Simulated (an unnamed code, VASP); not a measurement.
Two plane-wave programs on Co

POSCAR

```
Co
1.0
    2.4873650000      0.0000000000      0.0000000000
   -1.2436820000      2.1541210000      0.0000000000
    0.0000000000      0.0000000000      4.0632900000
Co
2
Direct
    0.6666666667      0.3333333333      0.2598610000
    0.3333333333      0.6666666667      0.7401390000
```

File INCAR.step1:

```
SYSTEM = Co
PREC = Accurate ; ENCUT = 520
ISMEAR = -1 ; SIGMA = 0.15
LREAL = .FALSE. ; LASPH = .TRUE.
NELM = 150 ; ISPIN = 2
MAGMOM = 2.5 2.5 ; LMAXMIX = 4
NBANDS = 20 ; GGA = PE
ALGO = Normal ; EDIFF = 1E-4
LWAVE = .TRUE. ; LCHARG = .FALSE.
```

INCAR.step2

```
SYSTEM = Co
PREC = Accurate ; ENCUT = 520
EDIFF = 1E-6 ; ISMEAR = -1
SIGMA = 0.15 ; LREAL = .FALSE.
LASPH = .TRUE. ; NELM = 150
ALGO = Normal ; ISIF = 2
LWAVE = .FALSE. ; LCHARG = .FALSE.
ISPIN = 2 ; MAGMOM = 2.5 2.5
LORBIT = 11 ; LMAXMIX = 4
METAGGA = R2SCAN ; LMIXTAU = .TRUE.
NBANDS = 20 ; ISTART = 1
```

The input KPOINTS:

```
Automatic mesh
0
G
  16 16 9
  0 0 0
```

Input for the unnamed code:

```yaml
crystal:
  lattice:
    - [2.487365, 0.0, 0.0]
    - [-1.243682, 2.154121, 0.0]
    - [0.0, 0.0, 4.06329]
  atoms:
    - { symbol: Co, position: [0.6666666666666666, 0.3333333333333333, 0.259861], spin: 2.5 }
    - { symbol: Co, position: [0.3333333333333333, 0.6666666666666666, 0.740139], spin: 2.5 }
basis:
  ecutwfc: 600.0
kpoints:
  mp_grid:
    grid: [16, 16, 9]
hamiltonian:
  xc: r2scan
  pseudopotentials:
    kind: paw
magnetization:
  spin_polarized: true
scf:
  occupations:
    method: fermi_dirac
    width: 0.15
output:
  stress: true
```

Alike in both runs: task single point; functional r2SCAN; k mesh 16 × 16 × 9; occupations fermi-dirac, width 0.15 eV; collinear spin.

|  | VASP | unnamed code |
| --- | --- | --- |
| version | VASP 6.6.1 | unnamed code |
| potentials or method | VASP PAW PBE potentials, release 64 (Co), cutoff 520 eV | plane waves, PAW |
| valence electrons in the cell | 18 | 34 |

|  | VASP | unnamed code | unnamed code less VASP |
| --- | --- | --- | --- |
| pressure (GPa) | -3.6 | -3.5 | +0.07 |
| traceless stress, the component that is largest in VASP (GPa) | 0.22 | 0.33 | +0.111 |
| net moment per atom (μB) | 1.77 | 1.77 | +0.008 |
| size of the moment on the site where the two differ most (μB) | 1.83 | 1.92 | +0.086 |

VASP's potentials were made for PBE, not for r2SCAN. Site moments also hang on the region over which each program counts them. VASP's potentials hold 18 valence electrons a cell and the unnamed code's 34, so a difference there can come from the potentials and not from the codes. The unnamed code's warnings: stability check not made.
